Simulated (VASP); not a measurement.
# Be24N in VASP: further runs

Runs on Be24N. Level: PBE. Tasks: single point.

Program: VASP 6.6.1. These are calculated values, not measurements. Logs are shortened: lines on timing, memory, paths and dates and some standing lists are left out, and cuts for length are marked.

### 1 The cell of the first run

The cell holds a slab with vacuum, 25 atoms: a = 4.525 Å, b = 7.134 Å, c = 19.869 Å, α = 90.00°, β = 90.00°, γ = 90.00°.

### 2 Single point, PBE

Contents of INCAR:

```
  PREC = Accurate
  ENCUT = 520
  EDIFF = 1E-6
  ISMEAR = 0
  SIGMA = 0.1
  LREAL = Auto
  LASPH = True
  NELM = 60
  ALGO = Normal
  ISIF = 2
  LWAVE = False
  LCHARG = True
  LDIPOL = True
  IDIPOL = 3
  DIPOL = 0.5 0.5 0.321
  GGA = PE
  LELF = True
  LVHAR = True
  LVACPOTAV = True
  NBANDS = 44
```

Contents of KPOINTS:

```
Automatic mesh
0
Gamma
  6 4 1
```

Contents of POSCAR:

```
Be24N
1.0
    4.5254381414      0.0000000000      0.0000000000
    0.0000000000      7.1336190818      0.0000000000
    0.0000000000      0.0000000000     19.8685529820
Be N
24 1
Direct
    0.0000000000      0.3750000000      0.2013231665
    0.0000000000      0.8750000000      0.2013231665
    0.5000000000      0.3750000000      0.2013231665
    0.5000000000      0.8750000000      0.2013231665
    0.2500000000      0.1250000000      0.2341987732
    0.2500000000      0.6250000000      0.2341987732
    0.7500000000      0.1250000000      0.2341987732
    0.7500000000      0.6250000000      0.2341987732
    0.2500000000      0.3750000000      0.2999499864
    0.2500000000      0.8750000000      0.2999499864
    0.7500000000      0.3750000000      0.2999499864
    0.7500000000      0.8750000000      0.2999499864
    0.0000000000      0.1250000000      0.3268353587
    0.0000000000      0.6250000000      0.3268353587
    0.5000000000      0.1250000000      0.3268353587
    0.5000000000      0.6250000000      0.3268353587
    0.0000000000      0.3750000000      0.3993099160
    0.0000000000      0.8750000000      0.3993099160
    0.5000000000      0.3750000000      0.3993099160
    0.5000000000      0.8750000000      0.3993099160
    0.2500000000      0.1250000000      0.4211958963
    0.2500000000      0.6250000000      0.4211958963
    0.7500000000      0.1250000000      0.4211958963
    0.7500000000      0.6250000000      0.4211958963
    0.2500000000      0.1250000000      0.4957925242
```

Potentials or basis: VASP PAW PBE potentials, release 64 (Be, N).

Launch:

```
$ cat potpaw_PBE.64/Be/POTCAR potpaw_PBE.64/N/POTCAR > POTCAR
$ mpirun -np 1 vasp_std > vasp.out
```

OUTCAR:

```text
PREC = Accurate
   ENCUT = 520
   EDIFF = 1E-6
   ISMEAR = 0
   LREAL = Auto
   LASPH = True
   NELM = 60
   ISIF = 2
   GGA = PE

 ion  position               nearest neighbor table
   1  0.000  0.375  0.201-   5 2.21   6 2.21   7 2.21   8 2.21   9 2.26  11 2.26   3 2.26   3 2.26

   2  0.000  0.875  0.201-   5 2.21   6 2.21   7 2.21   8 2.21  10 2.26  12 2.26   4 2.26   4 2.26

   3  0.500  0.375  0.201-   5 2.21   6 2.21   7 2.21   8 2.21   9 2.26  11 2.26   1 2.26   1 2.26
[... 39 lines left out ...]
  23  0.750  0.125  0.421-  17 2.16  18 2.16  19 2.16  20 2.16  13 2.19  15 2.19  21 2.26  21 2.26

  24  0.750  0.625  0.421-  17 2.16  18 2.16  19 2.16  20 2.16  14 2.19  16 2.19  22 2.26  22 2.26

  25  0.250  0.125  0.496-  21 1.48

  LATTYP: Found a simple orthorhombic cell.
 ALAT       =     4.5254381414
 B/A-ratio  =     1.5763377730
 C/A-ratio  =     4.3904153280

  Lattice vectors:

 A1 = (   4.5254381414,   0.0000000000,   0.0000000000)
 A2 = (   0.0000000000,   7.1336190818,   0.0000000000)
 A3 = (   0.0000000000,   0.0000000000,  19.8685529820)

Analysis of symmetry for initial positions (statically):
=====================================================================
 Subroutine PRICEL returns:
 Original cell was already a primitive cell.

 Routine SETGRP: Setting up the symmetry group for a
 simple orthorhombic supercell.

 Subroutine GETGRP returns: Found  4 space group operations
 (whereof  1 operations were pure point group operations)
 out of a pool of  8 trial point group operations.

The static configuration has the point symmetry C_1 .
 The point group associated with its full space group is C_2v.

Analysis of symmetry for dynamics (positions and initial velocities):
=====================================================================
 Subroutine PRICEL returns:
 Original cell was already a primitive cell.

 Routine SETGRP: Setting up the symmetry group for a
 simple orthorhombic supercell.

 Subroutine GETGRP returns: Found  4 space group operations
 (whereof  1 operations were pure point group operations)
 out of a pool of  8 trial point group operations.

The dynamic configuration has the point symmetry C_1 .
 The point group associated with its full space group is C_2v.

 Subroutine INISYM returns: Found  4 space group operations
 (whereof  1 operations are pure point group operations),
 and found     1 'primitive' translations

----------------------------------------------------------------------------------------

                                     Primitive cell

  volume of cell :     641.4116

  direct lattice vectors                    reciprocal lattice vectors
     4.525438141  0.000000000  0.000000000     0.220973079  0.000000000  0.000000000
     0.000000000  7.133619082  0.000000000     0.000000000  0.140181300  0.000000000
     0.000000000  0.000000000 19.868552982     0.000000000  0.000000000  0.050330792

  length of vectors
     4.525438141  7.133619082 19.868552982     0.220973079  0.140181300  0.050330792

  position of ions in fractional coordinates (direct lattice)
     0.000000000  0.375000000  0.201323167
     0.000000000  0.875000000  0.201323167
     0.500000000  0.375000000  0.201323167
     0.500000000  0.875000000  0.201323167
     0.250000000  0.125000000  0.234198773
     0.250000000  0.625000000  0.234198773
[... 17 lines left out ...]
     0.750000000  0.625000000  0.421195896
     0.250000000  0.125000000  0.495792524

  ion indices of the primitive-cell ions
   primitive index   ion index
                 1           1
                 2           2
                 3           3
                 4           4
                 5           5
                 6           6
[... 17 lines left out ...]
                24          24
                25          25

----------------------------------------------------------------------------------------

 KPOINTS: Automatic mesh

Automatic generation of k-mesh.
 Grid dimensions read from file:
 generate k-points for:    6    4    1

 Generating k-lattice:

  Cartesian coordinates                     Fractional coordinates (reciprocal lattice)
     0.036828847  0.000000000  0.000000000     0.166666667  0.000000000  0.000000000
     0.000000000  0.035045325  0.000000000     0.000000000  0.250000000  0.000000000
     0.000000000  0.000000000  0.050330792     0.000000000  0.000000000  1.000000000

  Length of vectors
     0.036828847  0.035045325  0.050330792

  Shift w.r.t. Gamma in fractional coordinates (k-lattice)
     0.000000000  0.000000000  0.000000000

 Subroutine IBZKPT returns following result:
 ===========================================

 Found     12 irreducible k-points:

 Following reciprocal coordinates:
            Coordinates               Weight
  0.000000  0.000000  0.000000      1.000000
  0.166667  0.000000  0.000000      2.000000
  0.333333  0.000000  0.000000      2.000000
  0.500000  0.000000  0.000000      1.000000
  0.000000  0.250000  0.000000      2.000000
  0.166667  0.250000  0.000000      4.000000
  0.333333  0.250000  0.000000      4.000000
  0.500000  0.250000  0.000000      2.000000
  0.000000  0.500000  0.000000      1.000000
  0.166667  0.500000  0.000000      2.000000
  0.333333  0.500000  0.000000      2.000000
  0.500000  0.500000  0.000000      1.000000
   k-points           NKPTS =     12   k-points in BZ     NKDIM =     12   number of bands    NBANDS=     44
   number of dos      NEDOS =    301   number of ions     NIONS =     25
   total plane-waves  NPLWV = 291600
   dimension x,y,z NGX =    36 NGY =   54 NGZ =  150
   dimension x,y,z NGXF=    72 NGYF=  108 NGZF=  300
   ions per type =              24   1
   NGX,Y,Z   is equivalent  to a cutoff of  13.22, 12.58, 12.55 a.u.
   NGXF,Y,Z  is equivalent  to a cutoff of  26.45, 25.17, 25.10 a.u.
 SYSTEM =  unknown system
   PREC   = accura    normal or accurate (medium, high low for compatibility)
   ISTART =      0    job   : 0-new  1-cont  2-samecut
   ICHARG =      2    charge: 1-file 2-atom 10-const
   ISPIN  =      1    spin polarized calculation?
   LNONCOLLINEAR =      F non collinear calculations
   LSORBIT =      F    spin-orbit coupling
   LASPH  =      T    aspherical Exc in radial PAW
   ENCUT  =  520.0 eV  38.22 Ry    6.18 a.u.   8.41 13.26 36.94*2*pi/ulx,y,z
   NELM   =     60;   NELMIN=  2; NELMDL= -5     # of ELM steps
   EDIFF  = 0.1E-05   stopping-criterion for ELM
   LREAL  =      T    real-space projection
   EDIFFG = 0.1E-04   stopping-criterion for IOM
   NSW    =      0    number of steps for IOM
   IBRION =     -1    ionic relax: 0-MD 1-quasi-New 2-CG
   NFREE  =      0    steps in history (QN), initial steepest desc. (CG)
   ISIF   =      2    stress and relaxation
   ISYM   =      2    0-nonsym 1-usesym 2-fastsym
   POTIM  = 0.5000    time-step for ionic-motion
   TEBEG  =    0.0;   TEEND  =   0.0 temperature during run
   PSTRESS=    0.0 pullay stress
   NELECT =      53.0000    total number of electrons
   NUPDOWN=      -1.0000    fix difference up-down
   EMIN   =  10.00;   EMAX   =-10.00  energy-range for DOS
   EFERMI =   0.00;   METHOD = LEGACY
   ISMEAR =     0;   SIGMA  =   0.10  broadening in eV -4-tet -1-fermi 0-gaus
   EFERMI_NEDOS =   21; number of points for ismear=-14 and -15
   IALGO  =     38    algorithm
   IMIX   =      4    mixing-type and parameters
     AMIX     =   0.40;   BMIX     =  1.00
     AMIX_MAG =   1.60;   BMIX_MAG =  1.00
  volume/ion in A,a.u.               =      25.66       173.14
  Fermi-wavevector in a.u.,A,eV,Ry     =   0.713052  1.347473  6.917789  0.508443
  Thomas-Fermi vector in A             =   1.800589
   LORBIT       =      0    0 simple, 1 ext, 2 COOP (PROOUT), +10 PAW based schemes
   GGA     = PE    functional components
   LHFCALC =     F    Hartree Fock is set to
   AEXX    =    0.0000 exact exchange contribution
   IVDW    =     0    specifies the selected vdW correction
   LEPSILON=     F    determine dielectric tensor
   LRPA    =     F    only Hartree local field effects (RPA)
 non-spin polarized calculation
 Gauss-broadening in eV      SIGMA  =   0.10
  energy-cutoff  :      520.00
  volume of cell :      641.41
 maximum number of plane-waves:     17327
 NGX is ok and might be reduce to    36

 dipolmoment           0.000000      0.000000     -0.049701 electrons x Angstroem

 number of electron      53.0000001 magnetization

 dipolmoment           0.000000      0.000000      0.348733 electrons x Angstroem

 Free energy of the ion-electron system (eV)
  ---------------------------------------------------
  ext. energy  EPLUGINS =         0.00000000
  ---------------------------------------------------
  free energy    TOTEN  =       -88.10155829 eV

  energy without entropy =      -88.06739267  energy(sigma->0) =      -88.08447548

 E-fermi :  -1.6949     XC(G=0):  -4.2634

 val. band max:       -1.7233584095   @ k =   0.0000   0.0000   0.0000
 cond. band min:      -1.6494215325   @ k =   0.0000   0.2500   0.0000
 fundamental gap:      0.0739368770
 Fermi energy:        -1.6949044034

 k-point     1 :       0.0000    0.0000    0.0000
  band No.  band energies     occupation
      1     -14.5227      2.00000
      2     -11.9177      2.00000
      3      -9.8041      2.00000
      4      -9.7834      2.00000
      5      -9.7724      2.00000
      6      -7.7523      2.00000
[... 481 lines left out ...]
     37       2.8506      0.00000
     38       2.9535      0.00000
 [bands above 38 left out]

------------------------ aborting loop because EDIFF is reached ----------------------------------------

  FORCE on cell =-STRESS in cart. coord.  units (eV):
  Direction    XX          YY          ZZ          XY          YZ          ZX
  --------------------------------------------------------------------------------------
  -------------------------------------------------------------------------------------
  Total       -0.7327780     -4.4062453      0.0600732      0.0000000      0.0000000      0.0000000
  in kB       -1.8304008    -11.0063283      0.1500564      0.0000000      0.0000000      0.0000000
  external PRESSURE =      -4.2288909 kB  Pullay stress =       0.0000000 kB

 VOLUME and BASIS-vectors are now :
 -----------------------------------------------------------------------------
  energy-cutoff  :      520.00
  volume of cell :      641.41
      direct lattice vectors                 reciprocal lattice vectors
     4.525438141  0.000000000  0.000000000     0.220973079  0.000000000  0.000000000
     0.000000000  7.133619082  0.000000000     0.000000000  0.140181300  0.000000000
     0.000000000  0.000000000 19.868552982     0.000000000  0.000000000  0.050330792

 POSITION                                       TOTAL-FORCE (eV/Angst)
 -----------------------------------------------------------------------------------
      0.00000      2.67511      4.00000         0.013385      0.048914      0.491620
      0.00000      6.24192      4.00000         0.013385     -0.048914      0.491620
      2.26272      2.67511      4.00000        -0.013385      0.048914      0.491620
      2.26272      6.24192      4.00000        -0.013385     -0.048914      0.491620
      1.13136      0.89170      4.65319         0.000000      0.000000     -0.674771
      1.13136      4.45851      4.65319         0.000000      0.000000     -0.595800
[... 17 lines left out ...]
      3.39408      4.45851      8.36855         0.000000      0.000000      0.156122
      1.13136      0.89170      9.85068         0.000000      0.000000      0.035989
 -----------------------------------------------------------------------------------
    total drift:                               -0.000000      0.000000      0.002602

  FREE ENERGIE OF THE ION-ELECTRON SYSTEM (eV)
  ---------------------------------------------------
  free  energy   TOTEN  =       -88.1015582934 eV

  energy  without entropy=      -88.0673926686  energy(sigma->0) =      -88.08447548

 vacuum level on the upper side and lower side of the slab         4.699         2.745
```

Run time: 17 min. Hardware: 1 thread of Intel Xeon Platinum 8488C (Sapphire Rapids), shared host; peak memory 0.68 GiB.

What came out:

```yaml
Free_energy: -88.1016 eV
Largest_force: 1.066 eV/Å
Band_gap_on_the_k_mesh: zero (an odd number of electrons rules out a gap without spin polarisation)
```

Forces in eV/Å, atoms in the order of the input:
```
Be   0.013  0.049  0.492
Be   0.013 -0.049  0.492
Be  -0.013  0.049  0.492
Be  -0.013 -0.049  0.492
Be   0.000  0.000 -0.675
Be   0.000  0.000 -0.596
Be   0.000  0.000 -0.625
Be   0.000  0.000 -0.836
Be   0.000 -0.027  0.182
Be   0.000  0.027  0.182
Be   0.000 -0.146  0.170
Be   0.000  0.146  0.170
Be   0.022  0.000 -0.026
Be  -0.044  0.000 -0.052
Be  -0.022  0.000 -0.026
Be   0.044  0.000 -0.052
Be  -0.154  0.250  0.083
Be  -0.154 -0.250  0.083
Be   0.154  0.250  0.083
Be   0.154 -0.250  0.083
Be   0.000  0.000 -1.066
Be   0.000  0.000  0.044
Be   0.000  0.000  0.715
Be   0.000  0.000  0.156
N    0.000  0.000  0.036
```

### 3 Single point, PBE

Contents of INCAR:

```
PREC = Accurate
ENCUT = 520
EDIFF = 1E-6
ISMEAR = 0
SIGMA = 0.1
LREAL = Auto
LASPH = T
NELM = 80
ALGO = Normal
ISIF = 2
LWAVE = F
LCHARG = F
LDIPOL = T
IDIPOL = 3
DIPOL = 0.5 0.5 0.320
GGA = PE
NBANDS = 44
```

Contents of KPOINTS:

```
regular mesh
0
Gamma
  6 4 1
```

Edit POSCAR of step 2 so:

```diff
@@ -32,2 +32,2 @@
     0.7500000000      0.6250000000      0.4211958963
-    0.2500000000      0.1250000000      0.4957925242
+    0.2500000000      0.3750000000      0.4567112440
```

Potentials or basis: VASP PAW PBE potentials, release 64 (Be, N).

Launch:

```
$ cat potpaw_PBE.64/Be/POTCAR potpaw_PBE.64/N/POTCAR > POTCAR
$ mpirun -np 1 vasp_std > vasp.out
```

Run time: 15 min. Hardware: 1 thread of Intel Xeon Platinum 8488C (Sapphire Rapids), shared host; peak memory 0.69 GiB.

The run converged. Its results:

| Property | Result |
| --- | --- |
| Free energy | -91.4905 eV |
| Largest force | 1.637 eV/Å |
| Band gap on the k mesh | zero (an odd number of electrons rules out a gap without spin polarisation) |

Forces in eV/Å, atoms in the order of the input:
```
Be  -0.031  0.000  0.505
Be   0.037  0.000  0.450
Be   0.031  0.000  0.505
Be  -0.037  0.000  0.450
Be   0.000 -0.105 -0.669
Be   0.000  0.105 -0.669
Be   0.000  0.062 -0.646
Be   0.000 -0.062 -0.646
Be   0.000  0.000 -0.345
Be   0.000  0.000 -0.169
Be   0.000  0.000  0.200
Be   0.000  0.000  0.249
Be   0.002 -0.062 -0.042
Be   0.002  0.062 -0.042
Be  -0.002 -0.062 -0.042
Be  -0.002  0.062 -0.042
Be  -0.446  0.000 -0.159
Be  -0.211  0.000  0.041
Be   0.446  0.000 -0.159
Be   0.211  0.000  0.041
Be   0.000  1.357  0.916
Be   0.000 -1.357  0.916
Be   0.000 -0.393 -0.340
Be   0.000  0.393 -0.340
N    0.000  0.000  0.038
```

Levels at points of the mesh, in eV from the Fermi level:
| k point | band 25 | band 26 | band 27 | band 28 | band 29 | band 30 |
| --- | --- | --- | --- | --- | --- | --- |
| (0.00, 0.00, 0.00) | -0.74 | -0.71 | -0.10 | 0.61 | 1.10 | 1.13 |
| (0.50, 0.00, 0.00) | 0.21 | 0.60 | 0.66 | 1.00 | 1.39 | 1.40 |
| (0.00, 0.50, 0.00) | -1.01 | -0.96 | -0.72 | -0.09 | 0.69 | 1.36 |
| (0.50, 0.50, 0.00) | -0.54 | -0.44 | 0.40 | 0.41 | 0.50 | 1.05 |

The gap in the log of VASP goes by the Fermi energy; the results here count the filled bands.